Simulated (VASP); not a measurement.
A run of VASP 6.6.1:

The input INCAR:

```
SYSTEM = Hf
PREC = Accurate
ENCUT = 520
EDIFF = 1E-6
ISMEAR = 0
SIGMA = 0.1
LREAL = .FALSE.
LASPH = .TRUE.
NELM = 60
ALGO = Fast
ISIF = 2
LWAVE = .FALSE.
LCHARG = .TRUE.
GGA = PS
LELF = .TRUE.
LVHAR = .TRUE.
NBANDS = 17
```

KPOINTS

```
Automatic mesh
0
G
  18 18 8
  0 0 0
```

The input POSCAR:

```
Hf
1.0
    3.2638860179      0.0000000000      0.0000000000
   -1.6319430090      2.8266082066      0.0000000000
    0.0000000000      0.0000000000      5.1512027894
Hf
2
Direct
    0.3333333333      0.6666666667      0.2500000000
    0.6666666667      0.3333333333      0.7500000000
```

Potentials or basis: VASP PAW PBE potentials, release 64 (Hf_pv).

Run with:

```sh
$ cat potpaw_PBE.64/Hf_pv/POTCAR > POTCAR
$ mpirun -np 1 vasp_std > vasp.out
```

Hardware: 1 thread of Intel(R) Xeon(R) 6975P-C (Granite Rapids), with other jobs on the host.

Estimate the wall time of this run.

Run time: 57 s on 1 thread of Intel(R) Xeon(R) 6975P-C (Granite Rapids), on a shared host, peak memory 0.24 GiB. Counts: scf iterations 14, k points 185.
